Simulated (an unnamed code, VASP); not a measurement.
One calculation of Au, two programs

```
Au
1.0
     0.00000    2.04785    2.14141
     2.04785    0.00000    2.14141
     2.04785    2.04785    0.00000
Au
1
Direct
  0.00000 0.00000 0.00000
```

Change from the starting cell: strain -0.015 along x and y, +0.030 along z, atoms carried along.

Alike in both runs: task single point; functional PBE; k mesh 24 × 24 × 24; occupations gaussian, width 0.15 eV; no spin polarisation.

```csv
,VASP,unnamed code
version,VASP 6.6.1,unnamed code
potentials or method,"VASP PAW PBE potentials, release 64 (Au)","scalar-relativistic, plane waves, PAW"
plane-wave cutoff (eV),520,420
valence electrons in the cell,11,19
```

The unnamed code gave:

```
gap on the k mesh at the Fermi level (eV)                     : none
pressure (GPa)                                                : 0.1
traceless stress, the component that is largest in VASP (GPa) : -0.98
```

Question: What did VASP give for the same quantities?

Answer: gap on the k mesh at the Fermi level (eV): none; pressure (GPa): 0.0; traceless stress, the component that is largest in VASP (GPa): -0.98.

A gap of «none» marks a metal or a gap that the smearing closes. The functional is the same, so the differences come from potentials, cutoffs and numerics. VASP's potentials hold 11 valence electrons a cell and the unnamed code's 19, so a difference there can come from the potentials and not from the codes.

Neither program's run includes spin-orbit coupling.

Cost of the runs:

|  | VASP | unnamed code |
| --- | --- | --- |
| wall time | not given | 7.4 s |
| run on | 1 core | 2 threads |
| processor | Intel Xeon 8259CL | Intel Xeon Platinum 8259CL (Skylake/Cascade Lake) |
| launch command | `mpirun -np 1 vasp_std > vasp.out` | `dft run input.yaml --threads 2 --pin off --max-ram 5120MiB --backend cpu --events-out ev --progress --plain --runs-dir out` |

Each run was timed once on a host shared with other jobs, which can slow it. A run may also have computed things that aren't shown. The unnamed code was a development build.
